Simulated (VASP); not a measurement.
Runs of VASP 6.6.1 on MoS2. The structure is that of space group P6_3/mmc (No. 194), or close to it. The cells are those of the table. 

```tsv
cell	gap on the mesh (eV)	pressure (GPa)	largest force (eV/Å)
a = 3.102, b = 3.102, c = 12.453 Å, angles 90.0, 90.0, 120.0°, 6 atoms	0.97	-0.5	0.53
a = 3.149, b = 3.149, c = 12.272 Å, angles 90.0, 90.0, 120.0°, 6 atoms	0.87	-2.6	0.42
a = 3.102, b = 3.102, c = 12.272 Å, angles 90.0, 90.0, 120.0°, 6 atoms	0.90	(b)	0.13
a = 3.197, b = 3.197, c = 11.728 Å, angles 90.0, 90.0, 120.0°, 6 atoms	(a)	0.6	0.54
```

Alike in all rows: task single point; level PBE+D3(BJ); potentials or basis VASP PAW PBE potentials, release 64 (Mo_sv, S); no spin polarisation; k mesh 12 × 12 × 4; cutoff (eV) 520; smearing gaussian 0.05 eV.

Task: Estimate the missing entries.

Result: (a) 0.50; (b) 1.9.

Caveats: the stress differs along the axes, from -6 to 2 GPa (at least some runs); the stress differs along the axes, from -2 to 4 GPa (at least some runs); the stress differs along the axes, from -2 to 6 GPa (at least some runs).

A k mesh can miss the band edges, and the runs leave out spin-orbit coupling on Mo.

Time and hardware: 4 timed runs behind this (PBE+D3(BJ) single point; inputs of 6 atoms) took 3.1 to 3.7 min of wall time each, on one MPI rank of Intel Xeon Platinum 8259CL (Skylake/Cascade Lake). Launch command: `mpirun -np 1 vasp_std > vasp.out`. The hosts were shared with other jobs, which can slow a run.
